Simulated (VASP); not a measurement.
# BN (P6_3/mmc) in VASP: further runs, part 2 of 2

VASP 6.6.1.

## (3) Single point, PBE+D3(BJ)

This run uses another cell than the first one, of 8.21 Å³/atom.

INCAR

```
SYSTEM = BN
PREC = Accurate
ENCUT = 600
EDIFF = 1E-6
ISMEAR = 0
SIGMA = 0.01
LREAL = .False.
LASPH = .True.
NELM = 120
ALGO = Normal
ISIF = 2
LWAVE = .False.
LCHARG = .False.
GGA = PE
IVDW = 12
NBANDS = 16
GGA_COMPAT = .False.
```

KPOINTS

```
Automatic mesh
0
Gamma
  10 10 4
  0 0 0
```

POSCAR

```
BN
1.0
    2.4979195230      0.0000000000      0.0000000000
   -1.2489597615      2.1632617635      0.0000000000
    0.0000000000      0.0000000000      6.0768983402
B N
2 2
Direct
    0.3333333333      0.6666666667      0.2500000000
    0.6666666667      0.3333333333      0.7500000000
    0.6666666667      0.3333333333      0.2500000000
    0.3333333333      0.6666666667      0.7500000000
```

Potentials or basis: VASP PAW PBE potentials, release 64 (B, N).

The run is started by

```bash
cat potpaw_PBE.64/B/POTCAR potpaw_PBE.64/N/POTCAR > POTCAR
mpirun -np 1 vasp_std > vasp.out
```

OUTCAR:

```text
SYSTEM = BN
   PREC = Accurate
   ENCUT = 600
   EDIFF = 1E-6
   ISMEAR = 0
   LREAL = .False.
   LASPH = .True.
   NELM = 120
   ISIF = 2
   GGA = PE
   IVDW = 12
 IVDW          = 12

 ion  position               nearest neighbor table
   1  0.333  0.667  0.250-   3 1.44   3 1.44   3 1.44
   2  0.667  0.333  0.750-   4 1.44   4 1.44   4 1.44
   3  0.667  0.333  0.250-   1 1.44   1 1.44   1 1.44
   4  0.333  0.667  0.750-   2 1.44   2 1.44   2 1.44

  LATTYP: Found a hexagonal cell.
 ALAT       =     2.4979195230
 C/A-ratio  =     2.4327838764

  Lattice vectors:

 A1 = (   2.4979195230,   0.0000000000,   0.0000000000)
 A2 = (  -1.2489597615,   2.1632617635,   0.0000000000)
 A3 = (   0.0000000000,   0.0000000000,   6.0768983402)

Analysis of symmetry for initial positions (statically):
=====================================================================
 Subroutine PRICEL returns:
 Original cell was already a primitive cell.

 Routine SETGRP: Setting up the symmetry group for a
 hexagonal supercell.

 Subroutine GETGRP returns: Found 24 space group operations
 (whereof 12 operations were pure point group operations)
 out of a pool of 24 trial point group operations.

The static configuration has the point symmetry D_3d.
 The point group associated with its full space group is D_6h.

Analysis of symmetry for dynamics (positions and initial velocities):
=====================================================================
 Subroutine PRICEL returns:
 Original cell was already a primitive cell.

 Routine SETGRP: Setting up the symmetry group for a
 hexagonal supercell.

 Subroutine GETGRP returns: Found 24 space group operations
 (whereof 12 operations were pure point group operations)
 out of a pool of 24 trial point group operations.

The dynamic configuration has the point symmetry D_3d.
 The point group associated with its full space group is D_6h.

[... 123 lines left out ...]
  volume/ion in A,a.u.               =       8.21        55.40
  Fermi-wavevector in a.u.,A,eV,Ry     =   1.288225  2.434392 22.579184  1.659523
  Thomas-Fermi vector in A             =   2.420191
   LORBIT       =      0    0 simple, 1 ext, 2 COOP (PROOUT), +10 PAW based schemes
   GGA     = PE    functional components
   LHFCALC =     F    Hartree Fock is set to
   AEXX    =    0.0000 exact exchange contribution
   IVDW    =    12    specifies the selected vdW correction
   LEPSILON=     F    determine dielectric tensor
   LRPA    =     F    only Hartree local field effects (RPA)
 non-spin polarized calculation
 Gauss-broadening in eV      SIGMA  =   0.01
  energy-cutoff  :      600.00
  volume of cell :       32.84
 maximum number of plane-waves:      1116
 NGX is ok and might be reduce to    20

 number of electron      15.9999998 magnetization

 Free energy of the ion-electron system (eV)
  ---------------------------------------------------
  ext. energy  EPLUGINS =         0.00000000
  ---------------------------------------------------
  free energy    TOTEN  =       -35.05896323 eV

  energy without entropy =      -35.05896323  energy(sigma->0) =      -35.05896323

 E-fermi :   3.1876     XC(G=0): -10.6717

 val. band max:        3.1339062463   @ k =   0.3000   0.3000   0.0000
 cond. band min:       7.2490225445   @ k =   0.5000   0.0000   0.0000
 fundamental gap:      4.1151162981
 Fermi energy:         3.1876330557

 k-point     1 :       0.0000    0.0000    0.0000
  band No.  band energies     occupation
      1     -14.9169      2.00000
      2     -14.3585      2.00000
      3      -3.6390      2.00000
      4      -0.4499      2.00000
      5       1.7223      2.00000
      6       1.7223      2.00000
[... 433 lines left out ...]
      3      -5.5701      2.00000
      4      -5.4646      2.00000
      5      -1.6130      2.00000
      6      -1.5034      2.00000
[... 8 lines left out ...]
     15      18.9376      0.00000
     16      22.6849      0.00000

 [... further k-points ...]

------------------------ aborting loop because EDIFF is reached ----------------------------------------

 Edisp (eV)   -0.63082

 E8    (eV) :    -0.1865

  FORCE on cell =-STRESS in cart. coord.  units (eV):
  Direction    XX          YY          ZZ          XY          YZ          ZX
  --------------------------------------------------------------------------------------
  -------------------------------------------------------------------------------------
  Total       0.80973     0.80973     0.76247     0.00000    -0.00000     0.00000
  in kB      39.50757    39.50757    37.20158     0.00000    -0.00000     0.00000
  external pressure =       38.74 kB  Pullay stress =        0.00 kB

 VOLUME and BASIS-vectors are now :
 -----------------------------------------------------------------------------
  energy-cutoff  :      600.00
  volume of cell :       32.84
      direct lattice vectors                 reciprocal lattice vectors
     2.497919523  0.000000000  0.000000000     0.400333154  0.231132454  0.000000000
    -1.248959762  2.163261763  0.000000000     0.000000000  0.462264908  0.000000000
     0.000000000  0.000000000  6.076898340     0.000000000  0.000000000  0.164557632

 POSITION                                       TOTAL-FORCE (eV/Angst)
 -----------------------------------------------------------------------------------
     -0.00000      1.44217      1.51922         0.000000      0.000000      0.000000
      1.24896      0.72109      4.55767        -0.000000      0.000000      0.000000
      1.24896      0.72109      1.51922         0.000000     -0.000000      0.000000
     -0.00000      1.44217      4.55767        -0.000000     -0.000000      0.000000
 -----------------------------------------------------------------------------------
    total drift:                                0.000000     -0.000000      0.000000

  FREE ENERGIE OF THE ION-ELECTRON SYSTEM (eV)
  ---------------------------------------------------
  free  energy   TOTEN  =       -35.6897851238 eV

  energy  without entropy=      -35.6897851238  energy(sigma->0) =      -35.68978512
```

OSZICAR:

```text
N       E                     dE             d eps       ncg     rms          rms(c)
DAV:   1     0.574363677451E+02    0.57436E+02   -0.87674E+03  1344   0.105E+03
DAV:   2    -0.350131948866E+02   -0.92450E+02   -0.82637E+02  1840   0.250E+02
DAV:   3    -0.385164915310E+02   -0.35033E+01   -0.34848E+01  1824   0.483E+01
DAV:   4    -0.385360970822E+02   -0.19606E-01   -0.19604E-01  1608   0.378E+00
DAV:   5    -0.385362375100E+02   -0.14043E-03   -0.14043E-03  1752   0.317E-01    0.113E+01
DAV:   6    -0.353911869309E+02    0.31451E+01   -0.48569E+00  1720   0.184E+01    0.503E+00
DAV:   7    -0.351283712468E+02    0.26282E+00   -0.59475E-01  1792   0.582E+00    0.315E+00
DAV:   8    -0.350631352033E+02    0.65236E-01   -0.20499E-01  1720   0.315E+00    0.462E-01
DAV:   9    -0.350581869083E+02    0.49483E-02   -0.13876E-02  1584   0.107E+00    0.200E-01
DAV:  10    -0.350588919715E+02   -0.70506E-03   -0.11806E-03  1600   0.270E-01    0.341E-02
DAV:  11    -0.350589548085E+02   -0.62837E-04   -0.85472E-05  1672   0.784E-02    0.234E-02
DAV:  12    -0.350589631337E+02   -0.83252E-05   -0.22115E-05  1552   0.357E-02    0.249E-03
DAV:  13    -0.350589632277E+02   -0.93950E-07   -0.50868E-07  1400   0.568E-03
   1 F= -.35689785E+02 E0= -.35689785E+02  d E =-.246208E-16
```

It took 42 s on 1 thread of Intel Xeon 8481C, shared host; peak memory 0.17 GiB.

Results:

* Free energy: -35.6898 eV
* Pressure: 3.9 GPa
* Band gap on the k mesh: 4.12 eV (least direct gap 4.42 eV)
* Dispersion energy per atom: -0.158 eV

Caveat: the cell stands under pressure.
